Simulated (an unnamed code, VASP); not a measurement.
## Si8N in VASP and in the unnamed code

INCAR

```
SYSTEM = Si8N
PREC = Accurate ; ENCUT = 520
EDIFF = 1E-6 ; ISMEAR = 0
SIGMA = 0.05 ; LREAL = .FALSE.
LASPH = .TRUE. ; NELM = 120
ALGO = Normal ; ISIF = 2
LWAVE = .FALSE. ; LCHARG = .TRUE.
LDIPOL = .TRUE. ; IDIPOL = 3
DIPOL = 0.5 0.5 0.306 ; GGA = PE
LELF = .TRUE. ; LVHAR = .TRUE.
LVACPOTAV = .TRUE. ; NBANDS = 52
GGA_COMPAT = .FALSE. ; NELMDL = -8
```

File KPOINTS:

```
Automatic mesh
0
G
  4 4 1
  0 0 0
```

The input POSCAR:

```
Si8N
1.0
    7.7021642883      0.0000000000      0.0000000000
    0.0000000000      6.3646813592      0.0000000000
    0.0000000000      0.0000000000     22.2525434180
Si N
16 2
Direct
    0.0000000000      0.9370679227      0.1797547330
    0.5000000000      0.9370679227      0.1797547330
    0.0000000000      0.5629320773      0.1797547330
    0.5000000000      0.5629320773      0.1797547330
    0.2500000000      0.4370679227      0.2297135909
    0.7500000000      0.4370679227      0.2297135909
    0.2500000000      0.0629320773      0.2297135909
    0.7500000000      0.0629320773      0.2297135909
    0.2500000000      0.9333044641      0.3302593493
    0.7500000000      0.9333044641      0.3302593493
    0.2500000000      0.5666955359      0.3302593493
    0.7500000000      0.5666955359      0.3302593493
    0.0000000000      0.4259907503      0.3708584346
    0.5000000000      0.4259907503      0.3708584346
    0.0000000000      0.0740092497      0.3708584346
    0.5000000000      0.0740092497      0.3708584346
    0.0000000000      0.3262999781      0.5326376943
    0.0000000000      0.5256815226      0.5326376943
```

Input for the unnamed code:

```yaml
crystal:
  lattice:
    - [7.7021642883, 0.0, 0.0]
    - [0.0, 6.3646813592, 0.0]
    - [0.0, 0.0, 22.252543418]
  atoms:
    - { symbol: Si, position: [0.0, 0.9370679227, 0.179754733] }
    - { symbol: Si, position: [0.5, 0.9370679227, 0.179754733] }
    - { symbol: Si, position: [0.0, 0.5629320773, 0.179754733] }
    - { symbol: Si, position: [0.5, 0.5629320773, 0.179754733] }
    - { symbol: Si, position: [0.25, 0.4370679227, 0.2297135909] }
    - { symbol: Si, position: [0.75, 0.4370679227, 0.2297135909] }
    - { symbol: Si, position: [0.25, 0.0629320773, 0.2297135909] }
    - { symbol: Si, position: [0.75, 0.0629320773, 0.2297135909] }
    - { symbol: Si, position: [0.25, 0.9333044641, 0.3302593493] }
    - { symbol: Si, position: [0.75, 0.9333044641, 0.3302593493] }
    - { symbol: Si, position: [0.25, 0.5666955359, 0.3302593493] }
    - { symbol: Si, position: [0.75, 0.5666955359, 0.3302593493] }
    - { symbol: Si, position: [0.0, 0.4259907503, 0.3708584346] }
    - { symbol: Si, position: [0.5, 0.4259907503, 0.3708584346] }
    - { symbol: Si, position: [0.0, 0.0740092497, 0.3708584346] }
    - { symbol: Si, position: [0.5, 0.0740092497, 0.3708584346] }
    - { symbol: "N", position: [0.0, 0.3262999781, 0.5326376943] }
    - { symbol: "N", position: [0.0, 0.5256815226, 0.5326376943] }
basis:
  ecutwfc: 420
kpoints:
  mp_grid: { grid: [4, 4, 1] }
hamiltonian:
  xc: pbe
  pseudopotentials: { kind: paw, paw: { folder: soft_1 } }
scf:
  occupations: { method: gaussian, width: 0.05 }
output:
  forces: true
  eigenvalues: true
efield:
  axis: 3
  dipole_correction: true
  ramp_width: 0.04
```

Alike in both runs: task single point; functional PBE; k mesh 4 × 4 × 1; occupations gaussian, width 0.05 eV; no spin polarisation.

|  | VASP | unnamed code |
| --- | --- | --- |
| version | VASP 6.6.1 | unnamed code |
| potentials or method | VASP PAW PBE potentials, release 64 (Si, N) | scalar-relativistic, plane waves, PAW |
| plane-wave cutoff (eV) | 520 | 420 |
| valence electrons in the cell | 74 | 74 |

The unnamed code gave:

- gap on the k mesh at the Fermi level (eV): none
- rms of the force components (eV/Å): 2.546
- work function, face that differs most (eV): 4.60

Task: Which values does VASP return?

Result: gap on the k mesh at the Fermi level (eV): none; rms of the force components (eV/Å): 2.511; work function, face that differs most (eV): 4.60.

Atom by atom the forces differ by 0.035 eV/Å (rms over components). A gap of «none» marks a metal or a gap that the smearing closes.

Time and hardware:

|  | VASP | unnamed code |
| --- | --- | --- |
| wall time | not given | 49 s |
| run on | 1 core | 1 thread |
| processor | virtual AMD Turin | Arm Neoverse V2 |
| launch command | `mpirun -np 1 vasp_std > vasp.out` | `dft run input.yaml --threads 1 --pin off --max-ram 3072MiB --backend cpu --events-out ev --progress --plain --runs-dir out` |

Each time is that of a single run on a shared host, so it is rough. A time includes anything else that the run computed. The unnamed code was a development build.
